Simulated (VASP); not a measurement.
# B6C (Pm-3m) in VASP: relaxation of cell and atoms with PBE

Aim: the relaxation of cell and atoms of B6C with PBE.

Everything below comes from runs of VASP 6.6.1. Logs are shortened: lines on timing, memory, paths and dates and some standing lists are left out, and cuts for length are marked.

### Step 1. The cell of the first run

The structure is cubic, space group Pm-3m (No. 221). The conventional cell has a = 4.076 Å, b = 4.076 Å, c = 4.076 Å, α = 90.00°, β = 90.00°, γ = 90.00°. Within 2.2 Å of B (site symmetry 4mm) lie 5 B at 1.67 to 1.71 Å. Within 4.1 Å of C (site symmetry m-3m) lie 24 B at 3.01 Å and 6 C at 4.08 Å.

The cell was generated, and may not be a known phase.

### Step 2. Relaxation of cell and atoms, PBE

INCAR reads:

```
SYSTEM = B6C
  PREC = Accurate
  ENCUT = 600
  EDIFF = 1E-7
  ISMEAR = 0
  SIGMA = 0.2
  LREAL = .FALSE.
  LASPH = .TRUE.
  NELM = 120
  ALGO = Normal
  ISIF = 3
  LWAVE = .FALSE.
  LCHARG = .FALSE.
  GGA = PE
  IBRION = 2
  NSW = 36
  EDIFFG = -0.08
  GGA_COMPAT = .FALSE.
  NELMIN = 4
```

KPOINTS reads:

```
Automatic mesh
0
G
  4 4 4
  0 0 0
```

POSCAR reads:

```
B6C
1.0
    4.0759859800      0.0000000000      0.0000000000
    0.0000000000      4.0759859800      0.0000000000
    0.0000000000      0.0000000000      4.0759859800
B C
6 1
Direct
    0.2099999900      0.5000000000      0.5000000000
    0.5000000000      0.2099999900      0.5000000000
    0.7900000100      0.5000000000      0.5000000000
    0.5000000000      0.7900000100      0.5000000000
    0.5000000000      0.5000000000      0.2099999900
    0.5000000000      0.5000000000      0.7900000100
    0.0000000000      0.0000000000      0.0000000000
```

Potentials or basis: VASP PAW PBE potentials, release 64 (B, C).

Run with:

```bash
cat potpaw_PBE.64/B/POTCAR potpaw_PBE.64/C/POTCAR > POTCAR
mpirun -np 1 vasp_std > vasp.out
```

OUTCAR:

```text
SYSTEM = B6C
   PREC = Accurate
   ENCUT = 600
   EDIFF = 1E-7
   ISMEAR = 0
   LREAL = .FALSE.
   LASPH = .TRUE.
   NELM = 120
   ISIF = 3
   GGA = PE
   IBRION = 2
   NSW = 36
   EDIFFG = -0.08
   NELMIN = 4

 ion  position               nearest neighbor table
   1  0.210  0.500  0.500-   2 1.67   4 1.67   5 1.67   6 1.67   3 1.71
   2  0.500  0.210  0.500-   1 1.67   3 1.67   5 1.67   6 1.67   4 1.71
   3  0.790  0.500  0.500-   2 1.67   4 1.67   5 1.67   6 1.67   1 1.71
   4  0.500  0.790  0.500-   1 1.67   3 1.67   5 1.67   6 1.67   2 1.71
   5  0.500  0.500  0.210-   1 1.67   2 1.67   3 1.67   4 1.67   6 1.71
   6  0.500  0.500  0.790-   1 1.67   2 1.67   3 1.67   4 1.67   5 1.71
   7  0.000  0.000  0.000-

  LATTYP: Found a simple cubic cell.
 ALAT       =     4.0759859800

  Lattice vectors:

 A1 = (   4.0759859800,   0.0000000000,   0.0000000000)
 A2 = (   0.0000000000,   4.0759859800,   0.0000000000)
 A3 = (   0.0000000000,   0.0000000000,   4.0759859800)

Analysis of symmetry for initial positions (statically):
=====================================================================
 Subroutine PRICEL returns:
 Original cell was already a primitive cell.

 Routine SETGRP: Setting up the symmetry group for a
 simple cubic supercell.

 Subroutine GETGRP returns: Found 48 space group operations
 (whereof 48 operations were pure point group operations)
 out of a pool of 48 trial point group operations.

The static configuration has the point symmetry O_h .

Analysis of symmetry for dynamics (positions and initial velocities):
=====================================================================
 Subroutine PRICEL returns:
 Original cell was already a primitive cell.

 Routine SETGRP: Setting up the symmetry group for a
 simple cubic supercell.

 Subroutine GETGRP returns: Found 48 space group operations
 (whereof 48 operations were pure point group operations)
 out of a pool of 48 trial point group operations.

The dynamic configuration has the point symmetry O_h .

 Subroutine INISYM returns: Found 48 space group operations
 (whereof 48 operations are pure point group operations),
 and found     1 'primitive' translations

----------------------------------------------------------------------------------------

                                     Primitive cell

  volume of cell :      67.7171

  direct lattice vectors                    reciprocal lattice vectors
     4.075985980  0.000000000  0.000000000     0.245339411  0.000000000  0.000000000
     0.000000000  4.075985980  0.000000000     0.000000000  0.245339411  0.000000000
     0.000000000  0.000000000  4.075985980     0.000000000  0.000000000  0.245339411

  length of vectors
     4.075985980  4.075985980  4.075985980     0.245339411  0.245339411  0.245339411

  position of ions in fractional coordinates (direct lattice)
     0.209999990  0.500000000  0.500000000
     0.500000000  0.209999990  0.500000000
     0.790000010  0.500000000  0.500000000
     0.500000000  0.790000010  0.500000000
     0.500000000  0.500000000  0.209999990
     0.500000000  0.500000000  0.790000010
     0.000000000  0.000000000  0.000000000

  ion indices of the primitive-cell ions
   primitive index   ion index
                 1           1
                 2           2
                 3           3
                 4           4
                 5           5
                 6           6
                 7           7

----------------------------------------------------------------------------------------

 KPOINTS: Automatic mesh

Automatic generation of k-mesh.
 Grid dimensions read from file:
 generate k-points for:    4    4    4

 Generating k-lattice:

  Cartesian coordinates                     Fractional coordinates (reciprocal lattice)
     0.061334853  0.000000000  0.000000000     0.250000000  0.000000000  0.000000000
     0.000000000  0.061334853  0.000000000     0.000000000  0.250000000  0.000000000
     0.000000000  0.000000000  0.061334853     0.000000000  0.000000000  0.250000000

  Length of vectors
     0.061334853  0.061334853  0.061334853

  Shift w.r.t. Gamma in fractional coordinates (k-lattice)
     0.000000000  0.000000000  0.000000000

 Subroutine IBZKPT returns following result:
 ===========================================

 Found     10 irreducible k-points:

 Following reciprocal coordinates:
            Coordinates               Weight
  0.000000  0.000000  0.000000      1.000000
  0.250000  0.000000  0.000000      6.000000
  0.500000  0.000000  0.000000      3.000000
  0.250000  0.250000  0.000000     12.000000
  0.500000  0.250000  0.000000     12.000000
  0.500000  0.500000  0.000000      3.000000
  0.250000  0.250000  0.250000      8.000000
  0.500000  0.250000  0.250000     12.000000
  0.500000  0.500000  0.250000      6.000000
  0.500000  0.500000  0.500000      1.000000
   k-points           NKPTS =     10   k-points in BZ     NKDIM =     10   number of bands    NBANDS=     15
   number of dos      NEDOS =    301   number of ions     NIONS =      7
   total plane-waves  NPLWV =  46656
   dimension x,y,z NGX =    36 NGY =   36 NGZ =   36
   dimension x,y,z NGXF=    72 NGYF=   72 NGZF=   72
   ions per type =               6   1
   NGX,Y,Z   is equivalent  to a cutoff of  14.68, 14.68, 14.68 a.u.
   NGXF,Y,Z  is equivalent  to a cutoff of  29.37, 29.37, 29.37 a.u.
 SYSTEM =  B6C
   PREC   = accura    normal or accurate (medium, high low for compatibility)
   ISTART =      0    job   : 0-new  1-cont  2-samecut
   ICHARG =      2    charge: 1-file 2-atom 10-const
   ISPIN  =      1    spin polarized calculation?
   LNONCOLLINEAR =      F non collinear calculations
   LSORBIT =      F    spin-orbit coupling
   LASPH  =      T    aspherical Exc in radial PAW
   ENCUT  =  600.0 eV  44.10 Ry    6.64 a.u.   8.14  8.14  8.14*2*pi/ulx,y,z
   NELM   =    120;   NELMIN=  4; NELMDL= -5     # of ELM steps
   EDIFF  = 0.1E-06   stopping-criterion for ELM
   LREAL  =      F    real-space projection
   EDIFFG = -.8E-01   stopping-criterion for IOM
   NSW    =     36    number of steps for IOM
   IBRION =      2    ionic relax: 0-MD 1-quasi-New 2-CG
   NFREE  =      1    steps in history (QN), initial steepest desc. (CG)
   ISIF   =      3    stress and relaxation
   ISYM   =      2    0-nonsym 1-usesym 2-fastsym
   POTIM  = 0.5000    time-step for ionic-motion
   TEBEG  =    0.0;   TEEND  =   0.0 temperature during run
   PSTRESS=    0.0 pullay stress
   NELECT =      22.0000    total number of electrons
   NUPDOWN=      -1.0000    fix difference up-down
   EMIN   =  10.00;   EMAX   =-10.00  energy-range for DOS
   EFERMI =   0.00;   METHOD = LEGACY
   ISMEAR =     0;   SIGMA  =   0.20  broadening in eV -4-tet -1-fermi 0-gaus
   EFERMI_NEDOS =   21; number of points for ismear=-14 and -15
   IALGO  =     38    algorithm
   IMIX   =      4    mixing-type and parameters
     AMIX     =   0.40;   BMIX     =  1.00
     AMIX_MAG =   1.60;   BMIX_MAG =  1.00
  volume/ion in A,a.u.               =       9.67        65.28
  Fermi-wavevector in a.u.,A,eV,Ry     =   1.125425  2.126744 17.232872  1.266580
  Thomas-Fermi vector in A             =   2.262101
   LORBIT       =      0    0 simple, 1 ext, 2 COOP (PROOUT), +10 PAW based schemes
   GGA     = PE    functional components
   LHFCALC =     F    Hartree Fock is set to
   AEXX    =    0.0000 exact exchange contribution
   IVDW    =     0    specifies the selected vdW correction
   LEPSILON=     F    determine dielectric tensor
   LRPA    =     F    only Hartree local field effects (RPA)
 conjugate gradient relaxation of ions
 non-spin polarized calculation
 Gauss-broadening in eV      SIGMA  =   0.20
  energy-cutoff  :      600.00
  volume of cell :       67.72
 maximum number of plane-waves:      2301
 NGX is ok and might be reduce to    36

--------------------------------------- Ionic step        1  -------------------------------------------

 number of electron      22.0000000 magnetization

 Free energy of the ion-electron system (eV)
  ---------------------------------------------------
  ext. energy  EPLUGINS =         0.00000000
  ---------------------------------------------------
  free energy    TOTEN  =       -39.14451531 eV

  energy without entropy =      -39.08312185  energy(sigma->0) =      -39.11381858

------------------------ aborting loop because EDIFF is reached ----------------------------------------

  FORCE on cell =-STRESS in cart. coord.  units (eV):
  Direction    XX          YY          ZZ          XY          YZ          ZX
  --------------------------------------------------------------------------------------
  -------------------------------------------------------------------------------------
  Total        4.3759003      4.3759003      4.3759003     -0.0000000      0.0000000     -0.0000000
  in kB      103.5332772    103.5332772    103.5332772     -0.0000000      0.0000000     -0.0000000
  external PRESSURE =     103.5332772 kB  Pullay stress =       0.0000000 kB
[... 313 lines left out ...]
  energy  without entropy=      -39.7945493374  energy(sigma->0) =      -39.83939956

--------------------------------------- Ionic step        9  -------------------------------------------

 number of electron      21.9999999 magnetization

 Free energy of the ion-electron system (eV)
  ---------------------------------------------------
  ext. energy  EPLUGINS =         0.00000000
  ---------------------------------------------------
  free energy    TOTEN  =       -39.88554090 eV

  energy without entropy =      -39.79703842  energy(sigma->0) =      -39.84128966

 E-fermi :   2.1948     XC(G=0): -10.1469

 val. band max:        2.1402027666   @ k =   0.5000   0.2500   0.0000
 cond. band min:       2.2669289461   @ k =   0.5000   0.2500   0.2500
 fundamental gap:      0.1267261795
 Fermi energy:         2.1948126980

 k-point     1 :       0.0000    0.0000    0.0000
  band No.  band energies     occupation
      1     -11.4659      2.00000
      2      -6.9285      2.00000
      3      -3.5889      2.00000
      4      -3.5889      2.00000
      5      -3.5889      2.00000
      6      -2.3620      2.00000
      7      -1.9568      2.00000
      8      -1.9568      2.00000
      9       2.3900      0.16762
     10       2.3900      0.16762
     11       2.3900      0.16762
     12       3.3502      0.00000
     13       3.3502      0.00000
     14       3.3502      0.00000
     15       6.2709      0.00000
[... 194 lines left out ...]
  FREE ENERGIE OF THE ION-ELECTRON SYSTEM (eV)
  ---------------------------------------------------
  free  energy   TOTEN  =       -39.8855408954 eV

  energy  without entropy=      -39.7970384234  energy(sigma->0) =      -39.84128966

 reached required accuracy - stopping structural energy minimisation
```

It took 88 s on 1 thread of Intel Xeon (Emerald Rapids), shared host; peak memory 0.2 GiB.

Results:

* Free energy: -39.8855 eV
* Relaxed volume: 10.03 Å³/atom
* Relaxed cell: a = 4.125 Å, b = 4.125 Å, c = 4.125 Å, α = 90.00°, β = 90.00°, γ = 90.00°
* Space group after relaxing (to 0.1 Å): Pm-3m (No. 221)
* Pressure after relaxing: 0.0 GPa
* Band gap on the k mesh: zero (bands 11 and 12 overlap by 0.77 eV)

Final structure:
```yaml
crystal:
  lattice:
    - [4.12527, 0.00000, 0.00000]
    - [0.00000, 4.12527, 0.00000]
    - [0.00000, 0.00000, 4.12527]
  atoms:
    - { symbol: B, position: [0.19646, 0.50000, 0.50000] }
    - { symbol: B, position: [0.50000, 0.19646, 0.50000] }
    - { symbol: B, position: [0.80354, 0.50000, 0.50000] }
    - { symbol: B, position: [0.50000, 0.80354, 0.50000] }
    - { symbol: B, position: [0.50000, 0.50000, 0.19646] }
    - { symbol: B, position: [0.50000, 0.50000, 0.80354] }
    - { symbol: C, position: [0.00000, 0.00000, 0.00000] }
```

Caveat: the k points lie up to 0.38 Å⁻¹ apart in the final cell, too coarse for converged energies and pressures of a metal.

The gap in the log of VASP goes by the Fermi energy; the results here count the filled bands.